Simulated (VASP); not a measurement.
# WBr4Cl2 (C2/m) in VASP: single point with PBE

Aim: the single point of WBr4Cl2 with PBE.

All numbers are computed with VASP 6.6.1; they aren't measurements. Logs are shortened: lines on timing, memory, paths and dates and some standing lists are left out, and cuts for length are marked.

## 1. The cell of the first run

Symmetry: C2/m, No. 12, monoclinic system. Conventional cell: a = 9.357 Å, b = 13.543 Å, c = 3.690 Å, α = 90.00°, β = 103.69°, γ = 90.00°. W (site symmetry 2/m) has 6 Br at 2.42 to 2.60 Å within 3.2 Å. Within 3.7 Å of Br (site symmetry m) lie 2 W at 2.56 to 2.60 Å and 2 Cl at 3.47 Å and 7 Br at 3.52 to 3.69 Å. Within 3.2 Å of Br (site symmetry 2) lie 1 W at 2.42 Å and 2 Cl at 2.79 Å. Within 3.7 Å of Cl (site symmetry -1) lie 6 Br at 2.79 to 3.47 Å and 2 Cl at 3.69 Å.

The cell was generated, and may not be a known phase.

## 2. Single point, PBE

INCAR reads:

```
PREC = Accurate
ENCUT = 500
EDIFF = 1E-6
ISMEAR = 0
SIGMA = 0.15
LREAL = False
LASPH = True
NELM = 120
ALGO = Normal
ISIF = 2
LWAVE = False
LCHARG = False
GGA = PE
NBANDS = 37
GGA_COMPAT = False
```

KPOINTS reads:

```
regular mesh
0
Gamma
  2 2 3
```

POSCAR reads:

```
WBr4Cl2
1.0
    4.6725814903     -6.7717084602     -0.2363345232
    4.6725814903      6.7717084602     -0.2363345232
   -0.6909206297      0.0000000000      3.6252469709
W Br Cl
1 4 2
Direct
    0.0000000000      0.0000000000      0.0000000000
    0.1982773059      0.1982773059      0.6267560376
    0.1787692484      0.8212307516      0.0000000000
    0.8017226941      0.8017226941      0.3732439624
    0.8212307516      0.1787692484      0.0000000000
    0.0000000000      0.5000000000      0.5000000000
    0.5000000000      0.0000000000      0.5000000000
```

Potentials or basis: VASP PAW PBE potentials, release 64 (W_sv, Br, Cl).

Run with:

```console
cat potpaw_PBE.64/W_sv/POTCAR potpaw_PBE.64/Br/POTCAR potpaw_PBE.64/Cl/POTCAR > POTCAR
mpirun -np 1 vasp_std > vasp.out
```

OUTCAR:

```text
PREC = Accurate
   ENCUT = 500
   EDIFF = 1E-6
   ISMEAR = 0
   LREAL = False
   LASPH = True
   NELM = 120
   ISIF = 2
   GGA = PE

 ion  position               nearest neighbor table
   1  0.000  0.000  0.000-   3 2.42   5 2.42   4 2.56   2 2.56   2 2.60   4 2.60
   2  0.198  0.198  0.627-   1 2.56   1 2.60
   3  0.179  0.821  0.000-   1 2.42
   4  0.802  0.802  0.373-   1 2.56   1 2.60
   5  0.821  0.179  0.000-   1 2.42
   6  0.000  0.500  0.500-
   7  0.500  0.000  0.500-

  LATTYP: Found a base centered monoclinic cell.
 ALAT       =     9.3571089104
 B/A-ratio  =     1.4473933188
 C/A-ratio  =     0.3944059628
 COS(beta)  =    -0.2365982802

  Lattice vectors:

 A1 = (   4.6725814903,  -6.7717084602,  -0.2363345232)
 A2 = (   4.6725814903,   6.7717084602,  -0.2363345232)
 A3 = (  -0.6909206297,   0.0000000000,   3.6252469709)

Analysis of symmetry for initial positions (statically):
=====================================================================
 Subroutine PRICEL returns:
 Original cell was already a primitive cell.

 Routine SETGRP: Setting up the symmetry group for a
 base centered monoclinic supercell.

 Subroutine GETGRP returns: Found  4 space group operations
 (whereof  4 operations were pure point group operations)
 out of a pool of  4 trial point group operations.

The static configuration has the point symmetry C_2h.

Analysis of symmetry for dynamics (positions and initial velocities):
=====================================================================
 Subroutine PRICEL returns:
 Original cell was already a primitive cell.

 Routine SETGRP: Setting up the symmetry group for a
 base centered monoclinic supercell.

 Subroutine GETGRP returns: Found  4 space group operations
 (whereof  4 operations were pure point group operations)
 out of a pool of  4 trial point group operations.

The dynamic configuration has the point symmetry C_2h.

 Subroutine INISYM returns: Found  4 space group operations
 (whereof  4 operations are pure point group operations),
 and found     1 'primitive' translations

----------------------------------------------------------------------------------------

                                     Primitive cell

  volume of cell :     227.2040

  direct lattice vectors                    reciprocal lattice vectors
     4.672581490 -6.771708460 -0.236334523     0.108048781 -0.073836611  0.020592564
     4.672581490  6.771708460 -0.236334523     0.108048781  0.073836611  0.020592564
    -0.690920630  0.000000000  3.625246971     0.014087679  0.000000000  0.278528187

  length of vectors
     8.230729449  8.230729449  3.690499548     0.132478065  0.132478065  0.278884230

  position of ions in fractional coordinates (direct lattice)
     0.000000000  0.000000000  0.000000000
     0.198277306  0.198277306  0.626756038
     0.178769248  0.821230752  0.000000000
     0.801722694  0.801722694  0.373243962
     0.821230752  0.178769248  0.000000000
     0.000000000  0.500000000  0.500000000
     0.500000000  0.000000000  0.500000000

  ion indices of the primitive-cell ions
   primitive index   ion index
                 1           1
                 2           2
                 3           3
                 4           4
                 5           5
                 6           6
                 7           7

----------------------------------------------------------------------------------------

 KPOINTS: regular mesh

Automatic generation of k-mesh.
 Grid dimensions read from file:
 generate k-points for:    2    2    3

 Generating k-lattice:

  Cartesian coordinates                     Fractional coordinates (reciprocal lattice)
     0.054024390 -0.036918305  0.010296282     0.500000000  0.000000000  0.000000000
     0.054024390  0.036918305  0.010296282     0.000000000  0.500000000  0.000000000
     0.004695893  0.000000000  0.092842729     0.000000000  0.000000000  0.333333333

  Length of vectors
     0.066239033  0.066239033  0.092961410

  Shift w.r.t. Gamma in fractional coordinates (k-lattice)
     0.000000000  0.000000000  0.000000000

 Subroutine IBZKPT returns following result:
 ===========================================

 Found      6 irreducible k-points:

 Following reciprocal coordinates:
            Coordinates               Weight
  0.000000  0.000000  0.000000      1.000000
  0.500000  0.000000  0.000000      2.000000
  0.500000  0.500000  0.000000      1.000000
  0.000000  0.000000  0.333333      2.000000
  0.500000  0.000000  0.333333      4.000000
  0.500000  0.500000  0.333333      2.000000
   k-points           NKPTS =      6   k-points in BZ     NKDIM =      6   number of bands    NBANDS=     37
   number of dos      NEDOS =    301   number of ions     NIONS =      7
   total plane-waves  NPLWV = 100800
   dimension x,y,z NGX =    60 NGY =   60 NGZ =   28
   dimension x,y,z NGXF=   120 NGYF=  120 NGZF=   56
   ions per type =               1   4   2
   NGX,Y,Z   is equivalent  to a cutoff of  12.12, 12.12, 12.61 a.u.
   NGXF,Y,Z  is equivalent  to a cutoff of  24.24, 24.24, 25.23 a.u.
 SYSTEM =  unknown system
   PREC   = accura    normal or accurate (medium, high low for compatibility)
   ISTART =      0    job   : 0-new  1-cont  2-samecut
   ICHARG =      2    charge: 1-file 2-atom 10-const
   ISPIN  =      1    spin polarized calculation?
   LNONCOLLINEAR =      F non collinear calculations
   LSORBIT =      F    spin-orbit coupling
   LASPH  =      T    aspherical Exc in radial PAW
   ENCUT  =  500.0 eV  36.75 Ry    6.06 a.u.  15.01 15.01  6.73*2*pi/ulx,y,z
   NELM   =    120;   NELMIN=  2; NELMDL= -5     # of ELM steps
   EDIFF  = 0.1E-05   stopping-criterion for ELM
   LREAL  =      F    real-space projection
   EDIFFG = 0.1E-04   stopping-criterion for IOM
   NSW    =      0    number of steps for IOM
   IBRION =     -1    ionic relax: 0-MD 1-quasi-New 2-CG
   NFREE  =      0    steps in history (QN), initial steepest desc. (CG)
   ISIF   =      2    stress and relaxation
   ISYM   =      2    0-nonsym 1-usesym 2-fastsym
   POTIM  = 0.5000    time-step for ionic-motion
   TEBEG  =    0.0;   TEEND  =   0.0 temperature during run
   PSTRESS=    0.0 pullay stress
   NELECT =      56.0000    total number of electrons
   NUPDOWN=      -1.0000    fix difference up-down
   EMIN   =  10.00;   EMAX   =-10.00  energy-range for DOS
   EFERMI =   0.00;   METHOD = LEGACY
   ISMEAR =     0;   SIGMA  =   0.15  broadening in eV -4-tet -1-fermi 0-gaus
   EFERMI_NEDOS =   21; number of points for ismear=-14 and -15
   IALGO  =     38    algorithm
   IMIX   =      4    mixing-type and parameters
     AMIX     =   0.40;   BMIX     =  1.00
     AMIX_MAG =   1.60;   BMIX_MAG =  1.00
  volume/ion in A,a.u.               =      32.46       219.04
  Fermi-wavevector in a.u.,A,eV,Ry     =   1.026437  1.939684 14.334722  1.053572
  Thomas-Fermi vector in A             =   2.160329
   LORBIT       =      0    0 simple, 1 ext, 2 COOP (PROOUT), +10 PAW based schemes
   GGA     = PE    functional components
   LHFCALC =     F    Hartree Fock is set to
   AEXX    =    0.0000 exact exchange contribution
   IVDW    =     0    specifies the selected vdW correction
   LEPSILON=     F    determine dielectric tensor
   LRPA    =     F    only Hartree local field effects (RPA)
 non-spin polarized calculation
 Gauss-broadening in eV      SIGMA  =   0.15
  energy-cutoff  :      500.00
  volume of cell :      227.20
 maximum number of plane-waves:      5782
   NGX = 31   NGY = 31   NGZ = 13

 number of electron      56.0000007 magnetization

 Free energy of the ion-electron system (eV)
  ---------------------------------------------------
  ext. energy  EPLUGINS =         0.00000000
  ---------------------------------------------------
  free energy    TOTEN  =       -24.24004177 eV

  energy without entropy =      -24.20745796  energy(sigma->0) =      -24.22374987

 E-fermi :   0.7920     XC(G=0):  -7.7062

 val. band max:        0.5603576988   @ k =   0.5000   0.5000   0.0000
 cond. band min:       0.9159592931   @ k =   0.0000   0.0000   0.3333
 fundamental gap:      0.3556015943
 Fermi energy:         0.7920300099

 k-point     1 :       0.0000    0.0000    0.0000
  band No.  band energies     occupation
      1     -74.4840      2.00000
      2     -38.8753      2.00000
      3     -38.5812      2.00000
      4     -38.4822      2.00000
      5     -15.5690      2.00000
      6     -14.8269      2.00000
[... 29 lines left out ...]
     36       7.1743      0.00000
     37       7.5764      0.00000

 k-point     2 :       0.5000    0.0000    0.0000
  band No.  band energies     occupation
      1     -74.4840      2.00000
      2     -38.8753      2.00000
      3     -38.5812      2.00000
      4     -38.4822      2.00000
      5     -15.5369      2.00000
      6     -14.8366      2.00000
[... 29 lines left out ...]
     36       7.0441      0.00000
     37       7.3717      0.00000

 k-point     3 :       0.5000    0.5000    0.0000
  band No.  band energies     occupation
      1     -74.4840      2.00000
      2     -38.8753      2.00000
      3     -38.5812      2.00000
      4     -38.4822      2.00000
      5     -15.5081      2.00000
      6     -14.8361      2.00000
[... 29 lines left out ...]
     36       6.8814      0.00000
     37       7.4754      0.00000

 k-point     4 :       0.0000    0.0000    0.3333
  band No.  band energies     occupation
      1     -74.4833      2.00000
      2     -38.9058      2.00000
      3     -38.5788      2.00000
      4     -38.4805      2.00000
      5     -15.0644      2.00000
      6     -14.8642      2.00000
[... 29 lines left out ...]
     36       8.0090      0.00000
     37       8.0447      0.00000

 k-point     5 :       0.5000    0.0000    0.3333
  band No.  band energies     occupation
      1     -74.4833      2.00000
      2     -38.9058      2.00000
      3     -38.5788      2.00000
      4     -38.4805      2.00000
      5     -15.0552      2.00000
      6     -14.8690      2.00000
[... 29 lines left out ...]
     36       8.0892      0.00000
     37       8.3367      0.00000

 k-point     6 :       0.5000    0.5000    0.3333
  band No.  band energies     occupation
      1     -74.4833      2.00000
      2     -38.9058      2.00000
      3     -38.5788      2.00000
      4     -38.4805      2.00000
      5     -15.0427      2.00000
      6     -14.8733      2.00000
[... 29 lines left out ...]
     36       7.7916      0.00000
     37       8.7074      0.00000

------------------------ aborting loop because EDIFF is reached ----------------------------------------

  FORCE on cell =-STRESS in cart. coord.  units (eV):
  Direction    XX          YY          ZZ          XY          YZ          ZX
  --------------------------------------------------------------------------------------
  -------------------------------------------------------------------------------------
  Total        1.1231048      0.6184596     -0.0206898      0.0000000      0.0000000     -0.0525953
  in kB        7.9198123      4.3611991     -0.1458986      0.0000000      0.0000000     -0.3708867
  external PRESSURE =       4.0450376 kB  Pullay stress =       0.0000000 kB

 VOLUME and BASIS-vectors are now :
 -----------------------------------------------------------------------------
  energy-cutoff  :      500.00
  volume of cell :      227.20
      direct lattice vectors                 reciprocal lattice vectors
     4.672581490 -6.771708460 -0.236334523     0.108048781 -0.073836611  0.020592564
     4.672581490  6.771708460 -0.236334523     0.108048781  0.073836611  0.020592564
    -0.690920630  0.000000000  3.625246971     0.014087679  0.000000000  0.278528187

 POSITION                                       TOTAL-FORCE (eV/Angst)
 -----------------------------------------------------------------------------------
      0.00000      0.00000      0.00000         0.000000      0.000000     -0.000000
      1.41990      0.00000      2.17843         0.081402      0.000000      0.004263
      4.67258      4.35056     -0.23633         0.000000      0.007111      0.000000
      7.23435      0.00000      0.97415        -0.081402      0.000000     -0.004263
      4.67258     -4.35056     -0.23633        -0.000000     -0.007111      0.000000
      1.99083      3.38585      1.69446         0.000000      0.000000     -0.000000
      1.99083     -3.38585      1.69446         0.000000     -0.000000     -0.000000
 -----------------------------------------------------------------------------------
    total drift:                               -0.000000     -0.000000     -0.000000

  FREE ENERGIE OF THE ION-ELECTRON SYSTEM (eV)
  ---------------------------------------------------
  free  energy   TOTEN  =       -24.2400417731 eV

  energy  without entropy=      -24.2074579627  energy(sigma->0) =      -24.22374987
```

Wall time 80 s (1 thread of Intel Xeon 8481C, shared host); peak memory 0.32 GiB.

Results:

| Item | Value |
| --- | --- |
| Free energy | -24.2400 eV |
| Pressure | 0.4 GPa |
| Largest force | 0.082 eV/Å |
| Band gap on the k mesh | zero (bands 28 and 29 overlap by 0.36 eV) |

Forces on the atoms (eV/Å):
```
W    0.000  0.000  0.000
Br   0.081  0.000  0.004
Br   0.000  0.007  0.000
Br  -0.081  0.000 -0.004
Br   0.000 -0.007  0.000
Cl   0.000  0.000  0.000
Cl   0.000  0.000  0.000
```

Stress tensor (GPa, compression positive):
```
 0.79  0.00 -0.04
 0.00  0.44  0.00
-0.04  0.00 -0.01
```

Levels at points of the mesh, in eV from the Fermi level:
```csv
k point,band 26,band 27,band 28,band 29,band 30,band 31
"(0.00, 0.00, 0.00)",-0.75,-0.73,-0.63,0.54,0.88,0.94
"(0.50, 0.00, 0.00)",-0.89,-0.75,-0.42,0.20,0.63,1.40
"(0.50, 0.50, 0.00)",-1.13,-0.81,-0.78,-0.23,0.71,2.08
```

Caveat: the k points lie up to 0.58 Å⁻¹ apart; spin-orbit coupling is left out, which moves the levels of the heavy elements.

The gap in the log of VASP goes by the Fermi energy; the results here count the filled bands.